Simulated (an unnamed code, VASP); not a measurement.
**Two plane-wave programs on ZnS**

File INCAR:

```
SYSTEM = ZnS
ALGO = Normal ; EDIFF = 1E-7
EDIFFG = -0.01 ; ENCUT = 600
GGA = PE ; IBRION = 2
ISIF = 3 ; ISMEAR = 0
LASPH = .TRUE. ; LCHARG = .FALSE.
LREAL = .FALSE. ; LWAVE = .FALSE.
NELM = 60 ; NSW = 100
PREC = Accurate ; SIGMA = 0.02
```

Contents of KPOINTS:

```
k-points
0
G
  8 6 6
  0 0 0
```

POSCAR

```
ZnS
1.0
    4.1735412204      0.0000000000      0.0000000000
    0.0000000000      4.7962021704      0.0000000000
    0.0000000000      0.0000000000      5.2264473549
Zn S
1 1
Direct
    0.0000000000      0.5000000000      0.5000000000
    0.5000000000      0.5000000000      0.5000000000
```

Input for the unnamed code:

```yaml
crystal:
  lattice:
    - [4.1735412204, 0.0, 0.0]
    - [0.0, 4.7962021704, 0.0]
    - [0.0, 0.0, 5.2264473549]
  atoms:
    - { symbol: Zn, position: [0.0, 0.5, 0.5] }
    - { symbol: S, position: [0.5, 0.5, 0.5] }
basis:
  ecutwfc: 420
kpoints:
  mp_grid: { grid: [8, 6, 6] }
hamiltonian:
  xc: pbe
scf:
  occupations: { method: gaussian, width: 0.02 }
output:
  forces: true
  stress: true
  eigenvalues: true
relax:
  adjacent_minimum: "off"
  f_tol: 0.01
  max_steps: 80
  cell: { stress_tol: 0.05 }
```

Alike in both runs: task relaxation of cell and atoms; functional PBE; k mesh 8 × 6 × 6; occupations gaussian, width 0.02 eV; no spin polarisation.

```csv
,VASP,unnamed code
version,VASP 6.6.1,unnamed code
potentials or method,"VASP PAW PBE potentials, release 64 (Zn, S), cutoff 600 eV","scalar-relativistic, plane waves, PAW"
valence electrons in the cell,18,18
```

The unnamed code gave:

| Property | Result |
| --- | --- |
| gap on the k mesh at the Fermi level, each at its own relaxed structure (eV) | 1.41 |
| relaxed volume (Å³/atom) | 67.14 |
| relaxed cell length with the largest relative difference (Å) | 5.732 |

Task: What did VASP give for the same quantities?

Result: gap on the k mesh at the Fermi level, each at its own relaxed structure (eV): 1.38; relaxed volume (Å³/atom): 64.30; relaxed cell length with the largest relative difference (Å): 5.583.

Noted on VASP's run: the volume moved by over 15 %.

How long it took:

- unnamed code: 87 s of wall time on 1 thread of an Arm Neoverse V2, started by `dft run input.yaml --threads 1 --pin off --max-ram 2560MiB --backend cpu --events-out ev --progress --plain --runs-dir out`.

Each time is that of a single run on a host shared with other jobs, which can slow it. The unnamed code's time covers its whole relaxation, of 10 steps. The unnamed code was a development build.
